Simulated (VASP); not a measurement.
A run of VASP 6.6.1:

INCAR

```
SYSTEM = BeTe2
ALGO = Normal
EDIFF = 1E-6
ENCUT = 600
GGA = PE
GGA_COMPAT = .FALSE.
ISIF = 2
ISMEAR = 0
LASPH = .TRUE.
LCHARG = .TRUE.
LELF = .TRUE.
LREAL = .FALSE.
LVHAR = .TRUE.
LWAVE = .FALSE.
NBANDS = 23
NELM = 120
PREC = Accurate
SIGMA = 0.2
```

KPOINTS

```
k-points
0
G
  4 4 4
  0 0 0
```

File POSCAR:

```
BeTe2
1.0
   -2.5432511016      2.5432511016      6.2747207633
    2.5432511016     -2.5432511016      6.2747207633
    2.5432511016      2.5432511016     -6.2747207633
Be Te
2 4
Direct
    0.2385448578      0.2385448578      0.0000000000
    0.7614551422      0.7614551422      0.0000000000
    0.7500000000      0.2500000000      0.5000000000
    0.2500000000      0.7500000000      0.5000000000
    0.5000000000      0.0000000000      0.5000000000
    0.0000000000      0.5000000000      0.5000000000
```

Potentials or basis: VASP PAW PBE potentials, release 64 (Be, Te).

Run with:

```bash
$ cat potpaw_PBE.64/Be/POTCAR potpaw_PBE.64/Te/POTCAR > POTCAR
$ mpirun -np 1 vasp_std > vasp.out
```

Hardware: 1 thread of Intel Xeon 8481C (shared host).

Problem. How long does it take, and how much memory?

Solution. Wall time 2.1 min on 1 thread of Intel Xeon 8481C, with other jobs on the host, peak memory 0.5 GiB. Counts: scf iterations 14, k points 13.
